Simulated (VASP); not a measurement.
# Pd (Pm-3m) in VASP: a series of runs, part 2 of 2

VASP 6.6.1.

## Step 3: Electric field gradients, PBE (volume scaled by 1.04)

File INCAR:

```
ALGO = Normal ; EDIFF = 1E-8
ENCUT = 520 ; GGA = PE
ISIF = 2 ; ISMEAR = -1
LASPH = True ; LCHARG = False
LEFG = True ; LREAL = False
LWAVE = False ; NBANDS = 11
NELM = 100 ; PREC = Accurate
SIGMA = 0.03
```

File KPOINTS:

```
k-points
0
Gamma
  13 13 13
```

File POSCAR:

```
Pd
1.0
    2.6473055650      0.0000000000      0.0000000000
    0.0000000000      2.6473055650      0.0000000000
    0.0000000000      0.0000000000      2.6473055650
Pd
1
Direct
    0.0000000000      0.0000000000      0.0000000000
```

Potentials or basis: VASP PAW PBE potentials, release 64 (Pd).

The run is started by

```console
> cat potpaw_PBE.64/Pd/POTCAR > POTCAR
> mpirun -np 1 vasp_std > vasp.out
```

OUTCAR:

```text
EDIFF = 1E-8
   ENCUT = 520
   GGA = PE
   ISIF = 2
   ISMEAR = -1
   LASPH = True
   LREAL = False
   NELM = 100
   PREC = Accurate

 ion  position               nearest neighbor table
   1  0.000  0.000  0.000-

  LATTYP: Found a simple cubic cell.
 ALAT       =     2.6473055650

  Lattice vectors:

 A1 = (   2.6473055650,   0.0000000000,   0.0000000000)
 A2 = (   0.0000000000,   2.6473055650,   0.0000000000)
 A3 = (   0.0000000000,   0.0000000000,   2.6473055650)

Analysis of symmetry for initial positions (statically):
=====================================================================
 Subroutine PRICEL returns:
 Original cell was already a primitive cell.

 Routine SETGRP: Setting up the symmetry group for a
 simple cubic supercell.

 Subroutine GETGRP returns: Found 48 space group operations
 (whereof 48 operations were pure point group operations)
 out of a pool of 48 trial point group operations.

The static configuration has the point symmetry O_h .

Analysis of symmetry for dynamics (positions and initial velocities):
=====================================================================
 Subroutine PRICEL returns:
 Original cell was already a primitive cell.

 Routine SETGRP: Setting up the symmetry group for a
 simple cubic supercell.

 Subroutine GETGRP returns: Found 48 space group operations
 (whereof 48 operations were pure point group operations)
 out of a pool of 48 trial point group operations.

The dynamic configuration has the point symmetry O_h .

[... 158 lines left out ...]
      4       6.6131      1.07959
      5       6.6131      1.07959
      6       6.6131      1.07958
      7      22.7740      0.00000
      8      22.7740      0.00000
      9      22.7740      0.00000
     10      28.8464      0.00000
     11      28.8682      0.00000
[... 309 lines left out ...]
 k-point    24 :       0.3846    0.3077    0.0000
  band No.  band energies     occupation
      1       3.0092      2.00000
      2       3.2028      2.00000
      3       5.5173      2.00000
      4       5.5479      2.00000
      5       5.8154      2.00000
      6       8.2942      0.00000
      7      14.0693      0.00000
      8      19.0078      0.00000
      9      23.3624      0.00000
     10      28.3744      0.00000
     11      30.4188      0.00000

 [... further k-points ...]

------------------------ aborting loop because EDIFF is reached ----------------------------------------

  FORCE on cell =-STRESS in cart. coord.  units (eV):
  Direction    XX          YY          ZZ          XY          YZ          ZX
  --------------------------------------------------------------------------------------
  -------------------------------------------------------------------------------------
  Total       -0.5278180     -0.5278180     -0.5278180      0.0000000      0.0000000      0.0000000
  in kB      -45.5808610    -45.5808610    -45.5808610      0.0000000      0.0000000      0.0000000
  external PRESSURE =     -45.5808610 kB  Pullay stress =       0.0000000 kB

 VOLUME and BASIS-vectors are now :
 -----------------------------------------------------------------------------
  energy-cutoff  :      520.00
  volume of cell :       18.55
      direct lattice vectors                 reciprocal lattice vectors
     2.647305565  0.000000000  0.000000000     0.377742567  0.000000000  0.000000000
     0.000000000  2.647305565  0.000000000     0.000000000  0.377742567  0.000000000
     0.000000000  0.000000000  2.647305565     0.000000000  0.000000000  0.377742567

 POSITION                                       TOTAL-FORCE (eV/Angst)
 -----------------------------------------------------------------------------------
      0.00000      0.00000      0.00000         0.000000      0.000000      0.000000
 -----------------------------------------------------------------------------------
    total drift:                                0.000000      0.000000      0.000000

  FREE ENERGIE OF THE ION-ELECTRON SYSTEM (eV)
  ---------------------------------------------------
  free  energy   TOTEN  =        -4.7064558645 eV

  energy  without entropy=       -4.7016815489  energy(sigma->0) =       -4.70406871

 Electric field gradients (V/A^2)
---------------------------------------------------------------------
 ion       V_xx      V_yy      V_zz      V_xy      V_xz      V_yz
---------------------------------------------------------------------
   1       0.000     0.000     0.000    -0.000    -0.000    -0.000
---------------------------------------------------------------------

 Electric field gradients after diagonalization (V/A^2)
 (convention: |V_zz| > |V_xx| > |V_yy|)
----------------------------------------------------------------------
 ion       V_xx      V_yy      V_zz     asymmetry (V_yy - V_xx)/ V_zz
----------------------------------------------------------------------
   1       0.000     0.000     0.000      -0.072
----------------------------------------------------------------------

           NMR quadrupolar parameters

 Cq : quadrupolar parameter    Cq=e*Q*V_zz/h
 eta: asymmetry parameters     (V_yy - V_xx)/ V_zz
 Q  : nuclear electric quadrupole moment in mb (millibarn)
----------------------------------------------------------------------
 ion       Cq(MHz)       eta       Q (mb)
----------------------------------------------------------------------
   1       0.000      -0.072       1.000
----------------------------------------------------------------------
```

Run time: 20 s. Hardware: 1 thread of Intel Xeon 8259CL, shared host; peak memory 0.13 GiB.

What came out:

```
Free energy            : -4.7065 eV
Pressure               : -4.6 GPa
Band gap on the k mesh : zero (band 5 reaches 7.61 eV, above the bottom of band 6 at 6.06 eV)
```

Levels at points of the mesh, in eV from the Fermi level:
| k point | band 1 | band 2 | band 3 | band 4 | band 5 | band 6 | band 7 | band 8 | band 9 | band 10 |
| --- | --- | --- | --- | --- | --- | --- | --- | --- | --- | --- |
| (0.00, 0.00, 0.00) | -5.65 | -4.21 | -4.21 | 0.00 | 0.00 | 0.00 | 16.16 | 16.16 | 16.16 | 22.23 |

Caveat: the cell differs from its parent crystal (volume scaled by 1.04); without QUAD_EFG the Cq values of the log hold for a quadrupole moment of 1 mb, not for the nuclei.

## Step 4: Density of states, PBE

This run uses another cell than the first one, of 17.84 Å³/atom, 0.980 times its volume.

File POSCAR:

```
Pd
1.0
    2.6129210813      0.0000000000      0.0000000000
    0.0000000000      2.6129210813      0.0000000000
    0.0000000000      0.0000000000      2.6129210813
Pd
1
Direct
    0.0000000000      0.0000000000      0.0000000000
```

File INCAR.step1:

```
PREC = Accurate
ENCUT = 520
EDIFF = 1E-6
ISMEAR = -1
SIGMA = 0.03
LREAL = F
LASPH = T
NELM = 80
ALGO = Normal
ISIF = 2
LWAVE = F
LCHARG = T
LMAXMIX = 4
GGA = PE
NBANDS = 11
```

File KPOINTS.step1:

```
regular mesh
0
Gamma
  13 13 13
```

File INCAR.step2:

```
PREC = Accurate
ENCUT = 520
EDIFF = 1E-6
ISMEAR = -5
SIGMA = 0.03
LREAL = F
LASPH = T
NELM = 80
ALGO = Normal
ISIF = 2
LWAVE = F
LCHARG = F
LMAXMIX = 4
GGA = PE
LORBIT = 10
NEDOS = 2001
ICHARG = 11
```

File KPOINTS.step2:

```
regular mesh
0
Gamma
  20 20 20
```

Potentials or basis: VASP PAW PBE potentials, release 64 (Pd).

The run is started by

```console
> cat potpaw_PBE.64/Pd/POTCAR > POTCAR
> cp INCAR.step1 INCAR
> cp KPOINTS.step1 KPOINTS
> mpirun -np 1 vasp_std > vasp.out
> cp INCAR.step2 INCAR
> cp KPOINTS.step2 KPOINTS
> mpirun -np 1 vasp_std > vasp.out
```

OUTCAR:

```text
PREC = Accurate
   ENCUT = 520
   EDIFF = 1E-6
   ISMEAR = -5
   LREAL = F
   LASPH = T
   NELM = 80
   ISIF = 2
   GGA = PE
   LORBIT = 10
   ICHARG = 11

 ion  position               nearest neighbor table
   1  0.000  0.000  0.000-

  LATTYP: Found a simple cubic cell.
 ALAT       =     2.6129210813

  Lattice vectors:

 A1 = (   2.6129210813,   0.0000000000,   0.0000000000)
[... 474 lines left out ...]
------------------------ aborting loop because EDIFF is reached ----------------------------------------

  FORCE on cell =-STRESS in cart. coord.  units (eV):
  Direction    XX          YY          ZZ          XY          YZ          ZX
  --------------------------------------------------------------------------------------
  -------------------------------------------------------------------------------------
  Total        0.2801322      0.2801322      0.2801322     -0.0000000      0.0000000     -0.0000000
  in kB       25.1590769     25.1590769     25.1590769     -0.0000000      0.0000000     -0.0000000
  external PRESSURE =      25.1590769 kB  Pullay stress =       0.0000000 kB

 VOLUME and BASIS-vectors are now :
 -----------------------------------------------------------------------------
  energy-cutoff  :      520.00
  volume of cell :       17.84
      direct lattice vectors                 reciprocal lattice vectors
     2.612921081  0.000000000  0.000000000     0.382713434  0.000000000  0.000000000
     0.000000000  2.612921081  0.000000000     0.000000000  0.382713434  0.000000000
     0.000000000  0.000000000  2.612921081     0.000000000  0.000000000  0.382713434

 POSITION                                       TOTAL-FORCE (eV/Angst)
 -----------------------------------------------------------------------------------
      0.00000      0.00000      0.00000         0.000000      0.000000      0.000000
 -----------------------------------------------------------------------------------
    total drift:                                0.000000     -0.000000      0.000000

  FREE ENERGIE OF THE ION-ELECTRON SYSTEM (eV)
  ---------------------------------------------------
  free  energy   TOTEN  =        -4.7116703184 eV

  energy  without entropy=       -4.7116703184  energy(sigma->0) =       -4.71167032

 total charge

# of ion       s       p       d       tot
------------------------------------------
    1        0.480   0.327   8.536   9.343
```

OSZICAR.step1:

```text
N       E                     dE             d eps       ncg     rms          rms(c)
DAV:   1     0.431019519385E+02    0.43102E+02   -0.50034E+03  1864   0.826E+02
DAV:   2    -0.424489588610E+01   -0.47347E+02   -0.45542E+02  2081   0.176E+02
DAV:   3    -0.487546237953E+01   -0.63057E+00   -0.62810E+00  2212   0.218E+01
DAV:   4    -0.487948207491E+01   -0.40197E-02   -0.40193E-02  2181   0.180E+00
DAV:   5    -0.487954817802E+01   -0.66103E-04   -0.66102E-04  2361   0.206E-01    0.536E+00
DAV:   6    -0.472684684586E+01    0.15270E+00   -0.66958E-01  2091   0.662E+00    0.284E+00
DAV:   7    -0.472012031044E+01    0.67265E-02   -0.25868E-03  2281   0.565E-01    0.156E+00
DAV:   8    -0.471745593680E+01    0.26644E-02   -0.10601E-03  2067   0.255E-01    0.291E-02
DAV:   9    -0.471746164889E+01   -0.57121E-05   -0.14205E-05  2825   0.315E-02    0.111E-02
DAV:  10    -0.471746349463E+01   -0.18457E-05   -0.13067E-06  2175   0.984E-03    0.180E-03
DAV:  11    -0.471746329102E+01    0.20362E-06   -0.23537E-08  1203   0.117E-03
   1 F= -.47174633E+01 E0= -.47151914E+01  d E =-.454379E-02
```

It took 47 s on 1 thread of Intel Xeon 8259CL, shared host; peak memory 0.16 GiB.

What came out:

```yaml
Valence_electrons_inside_the_program's_atomic_spheres: Pd 9.34
```

Caveat: tetrahedron occupations give inexact forces and stress in metals.

## Step 5: Overview

```tsv
task	cell	k mesh for the DOS	occupations for the DOS	gap on the mesh (eV)	pressure (GPa)
electric field gradients	a = 2.630 Å, 1 atom	-	-	none	-2.6
electric field gradients	a = 2.647 Å, 1 atom	-	-	none	-4.6
density of states	a = 2.613 Å, 1 atom	20 × 20 × 20	tetrahedron	-	-
```

Alike in all rows: level PBE; potentials or basis VASP PAW PBE potentials, release 64 (Pd); no spin polarisation; k mesh 13 × 13 × 13; cutoff (eV) 520; smearing fermi-dirac 0.03 eV.

Caveats: tetrahedron occupations give inexact forces and stress in metals (some runs).

Total energies depend on the potentials used, so only differences within one code and one set of settings carry meaning.
